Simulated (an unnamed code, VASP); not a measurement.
## Two plane-wave programs on CdF2

Contents of INCAR:

```
  PREC = Accurate
  ENCUT = 600
  EDIFF = 1E-6
  ISMEAR = 0
  SIGMA = 0.02
  LREAL = F
  LASPH = T
  NELM = 100
  ALGO = Normal
  ISIF = 3
  LWAVE = F
  LCHARG = F
  GGA = PE
  IBRION = 2
  NSW = 100
  EDIFFG = -0.01
```

File KPOINTS:

```
regular mesh
0
Gamma
  6 6 4
```

File POSCAR:

```
CdF2
1.0
    3.8524944417      0.0000000000      0.0000000000
    0.0000000000      3.8524944417      0.0000000000
    0.0000000000      0.0000000000      5.5599671426
Cd F
1 2
Direct
    0.0000000000      0.0000000000      0.0000000000
    0.5000000000      0.0000000000      0.1712881996
    0.0000000000      0.5000000000      0.8287118004
```

Input for the unnamed code:

```yaml
crystal:
  lattice:
    - [3.8524944417, 0.0, 0.0]
    - [0.0, 3.8524944417, 0.0]
    - [0.0, 0.0, 5.5599671426]
  atoms:
    - { symbol: Cd, position: [0.0, 0.0, 0.0] }
    - { symbol: F, position: [0.5, 0.0, 0.1712881996] }
    - { symbol: F, position: [0.0, 0.5, 0.8287118004] }
basis:
  ecutwfc: 420
kpoints:
  mp_grid: { grid: [6, 6, 4] }
hamiltonian:
  xc: pbe
scf:
  occupations: { method: gaussian, width: 0.02 }
output:
  forces: true
  stress: true
  eigenvalues: true
relax:
  adjacent_minimum: "off"
  f_tol: 0.01
  max_steps: 80
  cell: { stress_tol: 0.05 }
```

Change from the starting cell: ordered vacancies on the cation sites of zinc blende (P-4m2, No. 115).

Alike in both runs: task relaxation of cell and atoms; functional PBE; k mesh 6 × 6 × 4; occupations gaussian, width 0.02 eV; no spin polarisation.

|  | VASP | unnamed code |
| --- | --- | --- |
| version | VASP 6.6.1 | unnamed code |
| potentials or method | VASP PAW PBE potentials, release 64 (Cd, F), cutoff 600 eV | scalar-relativistic, plane waves, PAW |
| valence electrons in the cell | 26 | 34 |

The unnamed code gave:

- gap on the k mesh at the Fermi level, each at its own relaxed structure (eV): 2.65
- relaxed volume (Å³/atom): 15.70
- relaxed cell length with the largest relative difference (Å): 3.296

Task: Which values does VASP return?

Result: gap on the k mesh at the Fermi level, each at its own relaxed structure (eV): 2.48; relaxed volume (Å³/atom): 15.49; relaxed cell length with the largest relative difference (Å): 3.263.

VASP's potentials hold 26 valence electrons a cell and the unnamed code's 34, so a difference there can come from the potentials and not from the codes.

Noted on VASP's run: the volume moved by over 15 %.

Cost of the runs:

- unnamed code: 205 s of wall time on 1 thread of an Arm Neoverse N1, started by `dft run input.yaml --threads 1 --pin off --max-ram 2560MiB --backend cpu --events-out ev --progress --plain --runs-dir out`.

Each time is that of a single run on a shared host, so it is rough. The unnamed code's time covers its whole relaxation, of 23 steps. The unnamed code was a development build.
